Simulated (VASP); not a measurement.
Set up this calculation in VASP 6.6.1, as the native input.

| Property | Result |
| --- | --- |
| Task | single point |
| Functional | PBE |
| Potentials or basis | VASP PAW PBE potentials, release 64 (Si, Ge_d) |
| Cutoff | 500 eV |
| k mesh | 4 × 4 × 4 |
| Occupations | gaussian, width 0.2 eV |
| Spin | no spin polarisation |
| Dipole correction | no |
| Further INCAR settings | ALGO = Normal; EDIFF = 1e-06; NBANDS = 28 |

The structure of Si6Ge lies in POSCAR:

```
Si6Ge
1.0
    5.1347451712      0.0000000000      0.0000000000
   -2.5673725856      4.4468197602      0.0000000000
    0.0000000000      0.0000000000      5.4084591094
Si Ge
6 1
Direct
    0.6344128698      0.0000000000      0.1816586241
    0.0000000000      0.6344128698      0.1816586241
    0.3655871302      0.3655871302      0.1816586241
    0.0000000000      0.3655871302      0.8183413759
    0.3655871302      0.0000000000      0.8183413759
    0.6344128698      0.6344128698      0.8183413759
    0.0000000000      0.0000000000      0.5000000000
```

The cell was generated, and may not be a known phase.

These files were run (other wordings do the same):

INCAR

```
SYSTEM = Si6Ge
ALGO = Normal ; EDIFF = 1E-6
ENCUT = 500 ; GGA = PE
GGA_COMPAT = .FALSE. ; ISIF = 2
ISMEAR = 0 ; LASPH = .TRUE.
LCHARG = .FALSE. ; LREAL = .FALSE.
LWAVE = .FALSE. ; NBANDS = 28
NELM = 120 ; PREC = Accurate
SIGMA = 0.2
```

KPOINTS

```
k-points
0
G
  4 4 4
  0 0 0
```

Potentials or basis: VASP PAW PBE potentials, release 64 (Si, Ge_d).

The run is started by

```console
$ cat potpaw_PBE.64/Si/POTCAR potpaw_PBE.64/Ge_d/POTCAR > POTCAR
$ mpirun -np 1 vasp_std > vasp.out
```

It gave:

```
Pressure               : -0.2 GPa
Largest force          : 0.024 eV/Å
Band gap on the k mesh : zero (bands 19 and 20 overlap by 2.07 eV)
```

It took 35 s on 1 thread of Intel Xeon 8481C (shared host), peak memory 0.24 GiB.
